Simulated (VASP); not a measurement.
# LiBe (Pm-3m) in VASP: notebook, part 2 of 3

VASP 6.6.1.

**4. Single point, PBE**

This run uses another cell than the first one, of 8.61 Å³/atom.

The input, INCAR:

```
ALGO = Normal
EDIFF = 1E-6
ENCUT = 520
GGA = PE
ISIF = 2
ISMEAR = -1
LASPH = T
LCHARG = T
LELF = T
LREAL = F
LVHAR = T
LWAVE = F
NBANDS = 10
NELM = 80
PREC = Accurate
SIGMA = 0.1
```

The input, KPOINTS:

```
k-points
0
Gamma
  16 16 16
```

The input, POSCAR:

```
LiBe
1.0
    2.5824715935      0.0000000000      0.0000000000
    0.0000000000      2.5824715935      0.0000000000
    0.0000000000      0.0000000000      2.5824715935
Li Be
1 1
Direct
    0.0000000000      0.0000000000      0.0000000000
    0.5000000000      0.5000000000      0.5000000000
```

Potentials or basis: VASP PAW PBE potentials, release 64 (Li_sv, Be).

On the command line:

```console
cat potpaw_PBE.64/Li_sv/POTCAR potpaw_PBE.64/Be/POTCAR > POTCAR
mpirun -np 1 vasp_std > vasp.out
```

OUTCAR:

```text
EDIFF = 1E-6
   ENCUT = 520
   GGA = PE
   ISIF = 2
   ISMEAR = -1
   LASPH = T
   LREAL = F
   NELM = 80
   PREC = Accurate

 ion  position               nearest neighbor table
   1  0.000  0.000  0.000-   2 2.24   2 2.24   2 2.24   2 2.24   2 2.24   2 2.24   2 2.24   2 2.24

   2  0.500  0.500  0.500-   1 2.24   1 2.24   1 2.24   1 2.24   1 2.24   1 2.24   1 2.24   1 2.24

  LATTYP: Found a simple cubic cell.
 ALAT       =     2.5824715935
[... 499 lines left out ...]

 [... further k-points ...]

------------------------ aborting loop because EDIFF is reached ----------------------------------------

  FORCE on cell =-STRESS in cart. coord.  units (eV):
  Direction    XX          YY          ZZ          XY          YZ          ZX
  --------------------------------------------------------------------------------------
  -------------------------------------------------------------------------------------
  Total        2.1668187      2.1668187      2.1668187      0.0000000     -0.0000000      0.0000000
  in kB      201.5702757    201.5702757    201.5702757      0.0000000     -0.0000000      0.0000000
  external PRESSURE =     201.5702757 kB  Pullay stress =       0.0000000 kB

 VOLUME and BASIS-vectors are now :
 -----------------------------------------------------------------------------
  energy-cutoff  :      520.00
  volume of cell :       17.22
      direct lattice vectors                 reciprocal lattice vectors
     2.582471594  0.000000000  0.000000000     0.387225944  0.000000000  0.000000000
     0.000000000  2.582471594  0.000000000     0.000000000  0.387225944  0.000000000
     0.000000000  0.000000000  2.582471594     0.000000000  0.000000000  0.387225944

 POSITION                                       TOTAL-FORCE (eV/Angst)
 -----------------------------------------------------------------------------------
      0.00000      0.00000      0.00000         0.000000      0.000000      0.000000
      1.29124      1.29124      1.29124         0.000000      0.000000      0.000000
 -----------------------------------------------------------------------------------
    total drift:                               -0.000000      0.000000      0.000000

  FREE ENERGIE OF THE ION-ELECTRON SYSTEM (eV)
  ---------------------------------------------------
  free  energy   TOTEN  =        -4.6879503809 eV

  energy  without entropy=       -4.6738469267  energy(sigma->0) =       -4.68089865
```

OSZICAR:

```text
N       E                     dE             d eps       ncg     rms          rms(c)
DAV:   1     0.278112263368E+01    0.27811E+01   -0.15904E+03  3340   0.412E+02
DAV:   2    -0.452200235171E+01   -0.73031E+01   -0.69901E+01  4506   0.731E+01
DAV:   3    -0.469263597284E+01   -0.17063E+00   -0.16967E+00  4198   0.822E+00
DAV:   4    -0.469481361515E+01   -0.21776E-02   -0.21761E-02  4484   0.859E-01
DAV:   5    -0.469484002881E+01   -0.26414E-04   -0.26413E-04  4130   0.559E-02    0.961E-01
DAV:   6    -0.468527454072E+01    0.95655E-02   -0.87220E-03  4576   0.516E-01    0.619E-01
DAV:   7    -0.468763837870E+01   -0.23638E-02   -0.19179E-02  3550   0.760E-01    0.142E-01
DAV:   8    -0.468793772101E+01   -0.29934E-03   -0.86986E-04  3854   0.215E-01    0.149E-02
DAV:   9    -0.468794898199E+01   -0.11261E-04   -0.30891E-05  4022   0.554E-02    0.267E-03
DAV:  10    -0.468795035576E+01   -0.13738E-05   -0.22514E-06  4246   0.118E-02    0.198E-03
DAV:  11    -0.468795038087E+01   -0.25110E-07   -0.79810E-07  3670   0.701E-03
   1 F= -.46879504E+01 E0= -.46808987E+01  d E =-.141035E-01
```

Run time: 9.3 s. Hardware: 1 thread of Intel Xeon 8481C, shared host; peak memory 0.14 GiB.

What came out:

- Free energy: -4.6880 eV
- Band gap on the k mesh: zero (an odd number of electrons rules out a gap without spin polarisation)

Levels at points of the mesh, in eV from the Fermi level:
```tsv
k point	band 1	band 2	band 3	band 4	band 5	band 6	band 7
(0.00, 0.00, 0.00)	-44.32	-6.98	7.48	7.48	7.48	12.35	12.35
(0.50, 0.00, 0.00)	-44.27	-4.12	-2.41	11.01	11.01	15.16	15.16
(0.50, 0.50, 0.00)	-44.23	-1.37	-1.37	2.45	7.59	13.28	19.05
(0.50, 0.50, 0.50)	-44.19	2.90	2.90	2.90	5.67	5.67	5.67
```

Caveat: the cutoff is under 1.25 times the usual one of these potentials, so pressure, stress and relaxed cells hold a basis-set (Pulay) error.

**5. Relaxation of cell and atoms, PBE**

The input, INCAR:

```
SYSTEM = LiBe
PREC     = Accurate       ! precision mode
ENCUT    = 600            ! plane-wave cutoff, eV
EDIFF    = 1E-6           ! SCF threshold, eV
ISMEAR   = -1             ! smearing method
SIGMA    = 0.1            ! smearing width, eV
LREAL    = .FALSE.        ! projectors in reciprocal space
LASPH    = .TRUE.         ! aspherical terms in the spheres
NELM     = 60             ! most SCF steps
ALGO     = Normal         ! electronic algorithm
ISIF     = 3              ! what is computed and relaxed
LWAVE    = .FALSE.        ! write WAVECAR
LCHARG   = .FALSE.        ! write CHGCAR
GGA      = PE             ! functional
IBRION   = 2              ! ionic algorithm
NSW      = 80             ! ionic steps
EDIFFG   = -0.03          ! ionic threshold
```

The input, KPOINTS:

```
regular mesh
0
G
  16 16 16
  0 0 0
```

The input, POSCAR:

```
LiBe
1.0
    2.8100000000      0.0000000000      0.0000000000
    0.0000000000      2.8100000000      0.0000000000
    0.0000000000      0.0000000000      2.8100000000
Li Be
1 1
Direct
    0.0000000000      0.0000000000      0.0000000000
    0.5000000000      0.5000000000      0.5000000000
```

Potentials or basis: VASP PAW PBE potentials, release 64 (Li_sv, Be).

On the command line:

```console
cat potpaw_PBE.64/Li_sv/POTCAR potpaw_PBE.64/Be/POTCAR > POTCAR
mpirun -np 1 vasp_std > vasp.out
```

OUTCAR:

```text
SYSTEM = LiBe
   PREC = Accurate
   ENCUT = 600
   EDIFF = 1E-6
   ISMEAR = -1
   LREAL = .FALSE.
   LASPH = .TRUE.
   NELM = 60
   ISIF = 3
   GGA = PE
   IBRION = 2
   NSW = 80
   EDIFFG = -0.03

 ion  position               nearest neighbor table
   1  0.000  0.000  0.000-   2 2.43   2 2.43   2 2.43   2 2.43   2 2.43   2 2.43   2 2.43   2 2.43

   2  0.500  0.500  0.500-   1 2.43   1 2.43   1 2.43   1 2.43   1 2.43   1 2.43   1 2.43   1 2.43

  LATTYP: Found a simple cubic cell.
 ALAT       =     2.8100000000

  Lattice vectors:

 A1 = (   2.8100000000,   0.0000000000,   0.0000000000)
 A2 = (   0.0000000000,   2.8100000000,   0.0000000000)
 A3 = (   0.0000000000,   0.0000000000,   2.8100000000)

Analysis of symmetry for initial positions (statically):
=====================================================================
 Subroutine PRICEL returns:
 Original cell was already a primitive cell.

 Routine SETGRP: Setting up the symmetry group for a
 simple cubic supercell.

 Subroutine GETGRP returns: Found 48 space group operations
 (whereof 48 operations were pure point group operations)
 out of a pool of 48 trial point group operations.

The static configuration has the point symmetry O_h .

Analysis of symmetry for dynamics (positions and initial velocities):
=====================================================================
 Subroutine PRICEL returns:
 Original cell was already a primitive cell.

 Routine SETGRP: Setting up the symmetry group for a
 simple cubic supercell.

 Subroutine GETGRP returns: Found 48 space group operations
 (whereof 48 operations were pure point group operations)
 out of a pool of 48 trial point group operations.

The dynamic configuration has the point symmetry O_h .

 Subroutine INISYM returns: Found 48 space group operations
 (whereof 48 operations are pure point group operations),
[... 115 lines left out ...]
     AMIX     =   0.40;   BMIX     =  1.00
     AMIX_MAG =   1.60;   BMIX_MAG =  1.00
  volume/ion in A,a.u.               =      11.09        74.87
  Fermi-wavevector in a.u.,A,eV,Ry     =   0.996227  1.882597 13.503363  0.992469
  Thomas-Fermi vector in A             =   2.128302
   LORBIT       =      0    0 simple, 1 ext, 2 COOP (PROOUT), +10 PAW based schemes
   GGA     = PE    functional components
   LHFCALC =     F    Hartree Fock is set to
   AEXX    =    0.0000 exact exchange contribution
   IVDW    =     0    specifies the selected vdW correction
   LEPSILON=     F    determine dielectric tensor
   LRPA    =     F    only Hartree local field effects (RPA)
 conjugate gradient relaxation of ions
 non-spin polarized calculation
  energy-cutoff  :      600.00
  volume of cell :       22.19
 maximum number of plane-waves:       756
 NGX is ok and might be reduce to    24

 number of electron       5.0000007 magnetization

 Free energy of the ion-electron system (eV)
  ---------------------------------------------------
  ext. energy  EPLUGINS =         0.00000000
  ---------------------------------------------------
  free energy    TOTEN  =        -4.95637622 eV

  energy without entropy =       -4.93946067  energy(sigma->0) =       -4.94791844

 E-fermi :   2.9174     XC(G=0):  -9.1579

 val. band max:        2.8313104571   @ k =   0.5000   0.4375   0.2500
 cond. band min:       2.9340504255   @ k =   0.5000   0.5000   0.2500
 fundamental gap:      0.1027399684
 Fermi energy:         2.9174288393

 k-point     1 :       0.0000    0.0000    0.0000
  band No.  band energies     occupation
      1     -41.7431      2.00000
      2      -3.5981      2.00000
      3       9.0967      0.00000
      4       9.0967      0.00000
      5       9.0967      0.00000
      6      13.6337      0.00000
[... 199 lines left out ...]
 k-point    24 :       0.5000    0.1250    0.0000
  band No.  band energies     occupation
      1     -41.7209      2.00000
      2      -0.6842      2.00000
      3       0.7747      2.00000
      4      10.3409      0.00000
      5      12.0747      0.00000
      6      13.8653      0.00000

 [... further k-points ...]

------------------------ aborting loop because EDIFF is reached ----------------------------------------

  FORCE on cell =-STRESS in cart. coord.  units (eV):
  Direction    XX          YY          ZZ          XY          YZ          ZX
  --------------------------------------------------------------------------------------
  -------------------------------------------------------------------------------------
  Total        0.0299805      0.0299805      0.0299805     -0.0000000      0.0000000     -0.0000000
  in kB        2.1648662      2.1648662      2.1648662     -0.0000000      0.0000000     -0.0000000
  external PRESSURE =       2.1648662 kB  Pullay stress =       0.0000000 kB

 VOLUME and BASIS-vectors are now :
 -----------------------------------------------------------------------------
  energy-cutoff  :      600.00
  volume of cell :       22.19
      direct lattice vectors                 reciprocal lattice vectors
     2.810000000  0.000000000  0.000000000     0.355871886  0.000000000  0.000000000
     0.000000000  2.810000000  0.000000000     0.000000000  0.355871886  0.000000000
     0.000000000  0.000000000  2.810000000     0.000000000  0.000000000  0.355871886

 POSITION                                       TOTAL-FORCE (eV/Angst)
 -----------------------------------------------------------------------------------
      0.00000      0.00000      0.00000         0.000000      0.000000      0.000000
      1.40500      1.40500      1.40500         0.000000      0.000000      0.000000
 -----------------------------------------------------------------------------------
    total drift:                                0.000000      0.000000      0.000000

  FREE ENERGIE OF THE ION-ELECTRON SYSTEM (eV)
  ---------------------------------------------------
  free  energy   TOTEN  =        -4.9563762187 eV

  energy  without entropy=       -4.9394606672  energy(sigma->0) =       -4.94791844

 reached required accuracy - stopping structural energy minimisation
```

OSZICAR:

```text
N       E                     dE             d eps       ncg     rms          rms(c)
DAV:   1     0.275372595695E+01    0.27537E+01   -0.16347E+03  1986   0.729E+02
DAV:   2    -0.472388028427E+01   -0.74776E+01   -0.69892E+01  2934   0.912E+01
DAV:   3    -0.495203621427E+01   -0.22816E+00   -0.20998E+00  2562   0.135E+01
DAV:   4    -0.496151416637E+01   -0.94780E-02   -0.94698E-02  2820   0.225E+00
DAV:   5    -0.496162059603E+01   -0.10643E-03   -0.10643E-03  2712   0.179E-01    0.606E-01
DAV:   6    -0.495742998824E+01    0.41906E-02   -0.18083E-03  3420   0.297E-01    0.382E-01
DAV:   7    -0.495643421403E+01    0.99577E-03   -0.40593E-03  2868   0.534E-01    0.520E-02
DAV:   8    -0.495637616178E+01    0.58052E-04   -0.20825E-04  2532   0.131E-01    0.114E-02
DAV:   9    -0.495637649343E+01   -0.33165E-06   -0.19436E-05  2700   0.414E-02    0.238E-03
DAV:  10    -0.495637621875E+01    0.27468E-06   -0.55230E-07  1350   0.879E-03
   1 F= -.49563762E+01 E0= -.49479184E+01  d E =-.495638E+01
```

It took 7.2 s on 1 thread of Intel Xeon 8481C, shared host; peak memory 0.15 GiB.

What came out:

```yaml
Free_energy: -4.9564 eV
Pressure_after_relaxing: 0.2 GPa
Band_gap_on_the_k_mesh: zero (an odd number of electrons rules out a gap without spin polarisation)
```

Final structure:
```
CELL_PARAMETERS angstrom
2.81000 0.00000 0.00000
0.00000 2.81000 0.00000
0.00000 0.00000 2.81000
ATOMIC_POSITIONS crystal
Li 0.00000 0.00000 0.00000
Be 0.50000 0.50000 0.50000
```

Caveat: the cutoff is under 1.25 times the usual one of these potentials, so pressure, stress and relaxed cells hold a basis-set (Pulay) error; the relaxation stopped at its first step, so nothing moved.

(Continued in part 3 of 3.)

The gap in the log of VASP goes by the Fermi energy; the results here count the filled bands.